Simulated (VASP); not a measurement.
The system is SiO2.

```
Si O
1.0
     4.97270    0.00000    0.00000
     0.00000    4.97270    0.00000
     0.00000    0.00000    6.92570
Si O
4 8
Direct
  0.30549 0.30549 0.00000
  0.19451 0.80549 0.25000
  0.69451 0.69451 0.50000
  0.80549 0.19451 0.75000
  0.23645 0.11665 0.18516
  0.38335 0.73645 0.43516
  0.76355 0.88335 0.68516
  0.61665 0.26355 0.93516
  0.73645 0.38335 0.56484
  0.88335 0.76355 0.31484
  0.26355 0.61665 0.06484
  0.11665 0.23645 0.81484
```

Base run:

* Program: VASP 6.6.1
* Functional: PBE
* Potentials or basis: VASP PAW PBE potentials, release 64 (Si, O)
* Cutoff: 520 eV
* k mesh: 5 × 5 × 4
* Occupations: fermi-dirac, width 0.02 eV
* Spin: no spin polarisation

Its results: band gap on the k mesh 5.62 eV; pressure 1.4 GPa; largest force 0.020 eV/Å.

Q: The run is repeated on the same cell with these changes: functional from PBE to r2SCAN. What comes out?

A: Band gap on the k mesh 6.26 eV; pressure -3.3 GPa; largest force 0.291 eV/Å.

Caveats: the cell stands under tension (at least some runs); the PAW data sets were made with another functional, which shifts forces and pressure a little (at least some runs).

A k mesh can miss the band edges.

Time and hardware: of two timed runs behind this (inputs of 12 atoms), the shorter needed 3 min of wall time and the longer 11 min, on one MPI rank of Intel Xeon Platinum 8259CL (Skylake/Cascade Lake). Launch command: `mpirun -np 1 vasp_std > vasp.out`. The hosts were shared, so the times are rough.
